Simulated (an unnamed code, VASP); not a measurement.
One calculation of MgO2, two programs

The input INCAR:

```
SYSTEM = MgO2
PREC = Accurate
ENCUT = 840
EDIFF = 1E-6
ISMEAR = 0
SIGMA = 0.05
LREAL = .FALSE.
LASPH = .TRUE.
NELM = 120
ALGO = Normal
ISIF = 2
LWAVE = .FALSE.
LCHARG = .FALSE.
GGA = PS
NBANDS = 18
GGA_COMPAT = .FALSE.
```

The input KPOINTS:

```
regular mesh
0
G
  12 12 12
  0 0 0
```

Contents of POSCAR:

```
MgO2
1.0
    1.7331418973      1.0006299410      3.6337380299
   -1.7331418973      1.0006299410      3.6337380299
    0.0000000000     -2.0012598819      3.6337380299
Mg O
1 2
Direct
    0.0000000000      0.0000000000      0.0000000000
    0.4287860000      0.4287860000      0.4287860000
    0.5712140000      0.5712140000      0.5712140000
```

Input for the unnamed code:

```yaml
crystal:
  lattice:
    - [1.7331418973, 1.000629941, 3.6337380299]
    - [-1.7331418973, 1.000629941, 3.6337380299]
    - [0.0, -2.0012598819, 3.6337380299]
  atoms:
    - { symbol: Mg, position: [0.0, 0.0, 0.0] }
    - { symbol: O, position: [0.428786, 0.428786, 0.428786] }
    - { symbol: O, position: [0.571214, 0.571214, 0.571214] }
basis:
  ecutwfc: 420
kpoints:
  mp_grid: { grid: [12, 12, 12] }
hamiltonian:
  xc: pbesol
scf:
  occupations: { method: gaussian, width: 0.05 }
output:
  forces: true
  stress: true
  eigenvalues: true
```

Change from the starting cell: strain +0.080 along x and y, +0.040 along z, atoms carried along.

Alike in both runs: task single point; functional PBEsol; k mesh 12 × 12 × 12; occupations gaussian, width 0.05 eV; no spin polarisation.

|  | VASP | unnamed code |
| --- | --- | --- |
| version | VASP 6.6.1 | unnamed code |
| potentials or method | VASP PAW PBE potentials, release 64 (Mg_sv, O) | scalar-relativistic, plane waves, PAW |
| plane-wave cutoff (eV) | 840 | 420 |
| valence electrons in the cell | 22 | 22 |

```tsv
	VASP	unnamed code	unnamed code less VASP
gap on the k mesh at the Fermi level (eV)	1.63	1.65	+0.018
least direct gap on the mesh (eV)	1.63	1.65	+0.018
pressure (GPa)	-18.7	-18.8	-0.11
traceless stress, the component that is largest in VASP (GPa)	-1.55	-1.94	-0.392
rms of the force components (eV/Å)	0.203	0.243	+0.0402
```

VASP's potentials were made for PBE, not for PBEsol. Atom by atom the forces differ by 0.040 eV/Å (rms over components).

Run times:

|  | unnamed code | VASP |
| --- | --- | --- |
| wall time | 2.6 s | not given |
| run on | 1 thread | 1 core |
| processor | not recorded | Intel Xeon 6975P-C (Granite Rapids) |
| launch command | `dft run input.yaml --threads 1 --pin off --max-ram 1228MiB --backend cpu --events-out ev --progress --plain --runs-dir out` | `mpirun -np 1 vasp_std > vasp.out` |

Each time is that of a single run on a shared host, so it is rough. A time includes anything else that the run computed. The unnamed code was a development build. These times show the scale of the cost.
